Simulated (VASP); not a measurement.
# Al in VASP: single point with PBEsol

Aim: the single point of Al with PBEsol.

Everything below comes from runs of VASP 6.6.1. Logs are shortened: lines on timing, memory, paths and dates and some standing lists are left out, and cuts for length are marked.

### 1 The cell of the first run

The cell holds a slab with vacuum, 4 atoms: a = 2.926 Å, b = 2.926 Å, c = 29.604 Å, α = 90.00°, β = 90.00°, γ = 120.00°.

### 2 Single point, PBEsol

File INCAR:

```
PREC = Accurate
ENCUT = 400
EDIFF = 1E-6
ISMEAR = 1
SIGMA = 0.1
LREAL = F
LASPH = T
NELM = 120
ALGO = Normal
ISIF = 2
LWAVE = F
LCHARG = T
LDIPOL = T
IDIPOL = 3
DIPOL = 0.5 0.5 0.686
GGA = PS
LELF = T
LVHAR = T
LVACPOTAV = T
NBANDS = 14
GGA_COMPAT = F
NELMDL = -8
```

File KPOINTS:

```
Automatic mesh
0
Gamma
  15 15 1
```

File POSCAR:

```
Al
1.0
    2.9261087288      0.0000000000      0.0000000000
   -1.4630543644      2.5340844934      0.0000000000
    0.0000000000      0.0000000000     29.6040166384
Al
4
Direct
    0.3333333333      0.6666666667      0.5690527061
    0.0000000000      0.0000000000      0.6472464377
    0.6666666667      0.3333333333      0.7250942912
    0.3333333333      0.6666666667      0.8027595545
```

Potentials or basis: VASP PAW PBE potentials, release 64 (Al).

On the command line:

```sh
> cat potpaw_PBE.64/Al/POTCAR > POTCAR
> mpirun -np 1 vasp_std > vasp.out
```

OUTCAR:

```text
PREC = Accurate
   ENCUT = 400
   EDIFF = 1E-6
   ISMEAR = 1
   LREAL = F
   LASPH = T
   NELM = 120
   ISIF = 2
   GGA = PS
   NELMDL = -8

 ion  position               nearest neighbor table
   1  0.333  0.667  0.569-   2 2.87   2 2.87   2 2.87
   2  0.000  0.000  0.647-   3 2.86   3 2.86   3 2.86   1 2.87   1 2.87   1 2.87
   3  0.667  0.333  0.725-   4 2.85   4 2.85   4 2.85   2 2.86   2 2.86   2 2.86
   4  0.333  0.667  0.803-   3 2.85   3 2.85   3 2.85

  LATTYP: Found a hexagonal cell.
 ALAT       =     2.9261087288
 C/A-ratio  =    10.1171963800

  Lattice vectors:

 A1 = (   2.9261087288,   0.0000000000,   0.0000000000)
 A2 = (  -1.4630543644,   2.5340844934,   0.0000000000)
 A3 = (   0.0000000000,   0.0000000000,  29.6040166384)

Analysis of symmetry for initial positions (statically):
=====================================================================
 Subroutine PRICEL returns:
 Original cell was already a primitive cell.

 Routine SETGRP: Setting up the symmetry group for a
 hexagonal supercell.

 Subroutine GETGRP returns: Found  6 space group operations
 (whereof  6 operations were pure point group operations)
 out of a pool of 24 trial point group operations.

The static configuration has the point symmetry C_3v.

Analysis of symmetry for dynamics (positions and initial velocities):
=====================================================================
 Subroutine PRICEL returns:
 Original cell was already a primitive cell.

 Routine SETGRP: Setting up the symmetry group for a
 hexagonal supercell.

 Subroutine GETGRP returns: Found  6 space group operations
 (whereof  6 operations were pure point group operations)
 out of a pool of 24 trial point group operations.

The dynamic configuration has the point symmetry C_3v.

 Subroutine INISYM returns: Found  6 space group operations
 (whereof  6 operations are pure point group operations),
 and found     1 'primitive' translations

----------------------------------------------------------------------------------------

                                     Primitive cell

  volume of cell :     219.5140

  direct lattice vectors                    reciprocal lattice vectors
     2.926108729  0.000000000  0.000000000     0.341750800  0.197309917  0.000000000
    -1.463054364  2.534084493  0.000000000     0.000000000  0.394619833  0.000000000
[... 106 lines left out ...]
   IALGO  =     38    algorithm
   IMIX   =      4    mixing-type and parameters
     AMIX     =   0.40;   BMIX     =  1.00
     AMIX_MAG =   1.60;   BMIX_MAG =  1.00
  volume/ion in A,a.u.               =      54.88       370.34
  Fermi-wavevector in a.u.,A,eV,Ry     =   0.621319  1.174122  5.252353  0.386037
  Thomas-Fermi vector in A             =   1.680781
   LORBIT       =      0    0 simple, 1 ext, 2 COOP (PROOUT), +10 PAW based schemes
   GGA     = PS    functional components
   LHFCALC =     F    Hartree Fock is set to
   AEXX    =    0.0000 exact exchange contribution
   IVDW    =     0    specifies the selected vdW correction
   LEPSILON=     F    determine dielectric tensor
   LRPA    =     F    only Hartree local field effects (RPA)
 non-spin polarized calculation
 Methfessel and Paxton  Order N= 1 SIGMA  =   0.10
  energy-cutoff  :      400.00
  volume of cell :      219.51
 maximum number of plane-waves:      4021
 NGX is ok and might be reduce to    20

 dipolmoment           0.000000      0.000000     -0.002653 electrons x Angstroem

 number of electron      12.0000000 magnetization

 dipolmoment           0.000000      0.000000      0.000263 electrons x Angstroem

 Free energy of the ion-electron system (eV)
  ---------------------------------------------------
  ext. energy  EPLUGINS =         0.00000000
  ---------------------------------------------------
  free energy    TOTEN  =       -15.37028359 eV

  energy without entropy =      -15.36739370  energy(sigma->0) =      -15.36932029

 E-fermi :  -0.3781     XC(G=0):  -3.7886

 val. band max:       -0.3980585953   @ k =   0.3333   0.2000   0.0000
 cond. band min:      -0.3554057286   @ k =   0.4667   0.0667   0.0000
 fundamental gap:      0.0426528668
 Fermi energy:        -0.3780808203

 k-point     1 :       0.0000    0.0000    0.0000
  band No.  band energies     occupation
      1     -10.9263      2.00000
      2      -9.8562      2.00000
      3      -8.1751      2.00000
      4      -5.8961      2.00000
      5      -3.4896      2.00000
      6      -0.5652      2.02370
      7       1.9691      0.00000
      8       3.3141      0.00000
      9       3.6286      0.00000
     10       4.2367      0.00000
     11       4.3394      0.00000
     12       5.6381      0.00000
     13       5.6639      0.00000
     14       7.4582      0.00000
[... 377 lines left out ...]
      1      -4.6427      2.00000
      2      -4.6122      2.00000
      3      -3.6370      2.00000
      4      -3.5982      2.00000
      5      -2.1872      2.00000
      6      -1.6734      2.00000
      7      -0.4037      1.41803
      8       0.0221     -0.00000
      9       0.6192     -0.00000
     10       1.0479     -0.00000
     11       2.3122      0.00000
     12       2.5944      0.00000
     13       2.8381      0.00000
     14       4.5688      0.00000

 [... further k-points ...]

------------------------ aborting loop because EDIFF is reached ----------------------------------------

  FORCE on cell =-STRESS in cart. coord.  units (eV):
  Direction    XX          YY          ZZ          XY          YZ          ZX
  --------------------------------------------------------------------------------------
  -------------------------------------------------------------------------------------
  Total       -2.9528564     -2.9528564     -0.8675744      0.0000000      0.0000000      0.0000000
  in kB      -21.5521557    -21.5521557     -6.3322070      0.0000000      0.0000000      0.0000000
  external PRESSURE =     -16.4788395 kB  Pullay stress =       0.0000000 kB

 VOLUME and BASIS-vectors are now :
 -----------------------------------------------------------------------------
  energy-cutoff  :      400.00
  volume of cell :      219.51
      direct lattice vectors                 reciprocal lattice vectors
     2.926108729  0.000000000  0.000000000     0.341750800  0.197309917  0.000000000
    -1.463054364  2.534084493  0.000000000     0.000000000  0.394619833  0.000000000
     0.000000000  0.000000000 29.604016638     0.000000000  0.000000000  0.033779200

 POSITION                                       TOTAL-FORCE (eV/Angst)
 -----------------------------------------------------------------------------------
     -0.00000      1.68939     16.84625         0.000000     -0.000000      0.116065
      0.00000      0.00000     19.16109        -0.000000      0.000000      0.065788
      1.46305      0.84469     21.46570         0.000000      0.000000     -0.108593
     -0.00000      1.68939     23.76491        -0.000000      0.000000     -0.073260
 -----------------------------------------------------------------------------------
    total drift:                                0.000000     -0.000000     -0.000004

  FREE ENERGIE OF THE ION-ELECTRON SYSTEM (eV)
  ---------------------------------------------------
  free  energy   TOTEN  =       -15.3702835904 eV

  energy  without entropy=      -15.3673936961  energy(sigma->0) =      -15.36932029

 vacuum level on the upper side and lower side of the slab         3.676         3.670
```

OSZICAR:

```text
N       E                     dE             d eps       ncg     rms          rms(c)
DAV:   1     0.257070178641E+02    0.25707E+02   -0.32419E+03   756   0.479E+02
DAV:   2    -0.144928291002E+02   -0.40200E+02   -0.37240E+02  1058   0.904E+01
DAV:   3    -0.159446618278E+02   -0.14518E+01   -0.14352E+01   980   0.179E+01
DAV:   4    -0.159999726442E+02   -0.55311E-01   -0.55294E-01  1186   0.433E+00
[... 18 lines left out ...]
DAV:  23    -0.153702550674E+02   -0.22179E-04   -0.94404E-07   790   0.318E-03    0.227E-03
DAV:  24    -0.153702777427E+02   -0.22675E-04   -0.17279E-06   782   0.304E-03    0.444E-03
DAV:  25    -0.153702810999E+02   -0.33572E-05   -0.14125E-07   806   0.113E-03    0.193E-03
DAV:  26    -0.153702826802E+02   -0.15803E-05   -0.47802E-08   718   0.606E-04    0.167E-04
DAV:  27    -0.153702835904E+02   -0.91021E-06   -0.29411E-08   706   0.365E-04
   1 F= -.15370284E+02 E0= -.15369320E+02  d E =-.288989E-02
```

It took 66 s on 1 thread of Intel Xeon 8481C, shared host; peak memory 0.27 GiB.

What came out:

```
Free energy            : -15.3703 eV
Largest force          : 0.116 eV/Å
Band gap on the k mesh : zero (bands 6 and 7 overlap by 1.89 eV)
```

Forces in eV/Å, atoms in the order of the input:
```
Al   0.000  0.000  0.116
Al   0.000  0.000  0.066
Al   0.000  0.000 -0.109
Al   0.000  0.000 -0.073
```

Caveat: the PAW data sets were made with another functional, which shifts forces and pressure a little.

The gap in the log of VASP goes by the Fermi energy; the results here count the filled bands.